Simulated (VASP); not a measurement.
Here is a VASP 6.6.1 calculation.

INCAR

```
PREC     = Accurate       # precision mode
ENCUT    = 600            # plane-wave cutoff, eV
EDIFF    = 1E-7           # SCF threshold, eV
ISMEAR   = 0              # smearing method
SIGMA    = 0.01           # smearing width, eV
LREAL    = F              # projectors in reciprocal space
LASPH    = T              # aspherical terms in the spheres
NELM     = 120            # most SCF steps
ALGO     = Normal         # electronic algorithm
ISIF     = 8              # what is computed and relaxed
LWAVE    = F              # write WAVECAR
LCHARG   = F              # write CHGCAR
GGA      = PE             # functional
IBRION   = 2              # ionic algorithm
NSW      = 80             # ionic steps
EDIFFG   = -0.01          # ionic threshold
GGA_COMPAT= F            
NELMIN   = 4
```

KPOINTS

```
regular mesh
0
Gamma
  4 4 4
```

The input POSCAR:

```
BaTiO3
1.0
    3.9998000000      0.0000000000      0.0000000000
    0.0000000000      3.9998000000      0.0000000000
    0.0000000000      0.0000000000      4.0180000000
Ba Ti O
1 1 3
Direct
    0.0000000000      0.0000000000      0.0000000000
    0.5000000000      0.5000000000      0.4900000000
    0.5000000000      0.5000000000      0.0190000000
    0.5000000000      0.0000000000      0.5170000000
    0.0000000000      0.5000000000      0.5170000000
```

Potentials or basis: VASP PAW PBE potentials, release 64 (Ba_sv, Ti_sv, O).

Command:

```sh
$ cat potpaw_PBE.64/Ba_sv/POTCAR potpaw_PBE.64/Ti_sv/POTCAR potpaw_PBE.64/O/POTCAR > POTCAR
$ mpirun -np 1 vasp_std > vasp.out
```

(1) What does it give for the relaxed volume?

(2) Predict the space group after relaxing (to 0.1 Å).

(3) What does it give for the relaxed cell?

(4) Predict the band gap on the k mesh.

## Answers

(1) 13.29 Å³/atom.

(2) P4mm (No. 99).

(3) a = 4.045 Å, b = 4.045 Å, c = 4.063 Å, α = 90.00°, β = 90.00°, γ = 90.00°.

(4) 1.74 eV (least direct gap 2.15 eV).

Caveat: spin-orbit coupling is left out, which moves the levels of the heavy elements.

Cost: the PBE cell relaxation behind this (5 atoms in its input) took 3.5 min of wall time on one MPI rank of Intel Xeon 8481C. The host was shared with other jobs, which can slow a run.
